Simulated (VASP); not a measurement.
Crystal: Sb.

```
Sb
1.0
    -1.89542    1.89542    1.89542
     1.89542   -1.89542    1.89542
     1.89542    1.89542   -1.89542
Sb
1
Direct
  0.00000 0.00000 0.00000
```

This isn't the form of Sb at room conditions, which is rhombohedral.

Base run:

| Property | Result |
| --- | --- |
| Program | VASP 6.6.1 |
| Functional | LDA |
| Potentials or basis | VASP PAW LDA potentials, release 64 (Sb) |
| Cutoff | 500 eV |
| k mesh | 17 × 17 × 17 |
| Occupations | fermi-dirac, width 0.05 eV |
| Spin | no spin polarisation |

Its results: band gap on the k mesh zero (an odd number of electrons rules out a gap without spin polarisation); pressure -4.0 GPa.

Question: After a change of settings the same cell gave: band gap on the k mesh zero (an odd number of electrons rules out a gap without spin polarisation); pressure -0.1 GPa. Which change was it?
A. cutoff from 500 eV to 400 eV; further incar settings from ALGO = Normal; EDIFF = 1e-06; NBANDS = 8 to ALGO = Normal; EDIFF = 1e-08; NBANDS = 8
B. functional from LDA to PBEsol; potentials or basis from VASP PAW LDA potentials, release 64 (Sb) to VASP PAW PBE potentials, release 64 (Sb)
C. functional from LDA to PBE; potentials or basis from VASP PAW LDA potentials, release 64 (Sb) to VASP PAW PBE potentials, release 64 (Sb)

Answer: C.

Caveats: spin-orbit coupling is left out, which moves the levels of the heavy elements; an odd number of electrons without spin polarisation forces a metal; a magnetic or distorted state may lie lower; the cell stands under tension (at least some runs).

Cost: 4 timed runs behind this took 11 to 21 s of wall time each, on one MPI rank of Intel Xeon 8481C. Of these: LDA single point, 11 s; PBEsol single point, 16 s; PBE single point, 21 s. Launch command: `mpirun -np 1 vasp_std > vasp.out`. The times give a sense of scale, and aren't a controlled comparison. The hosts were shared, so the times are rough.
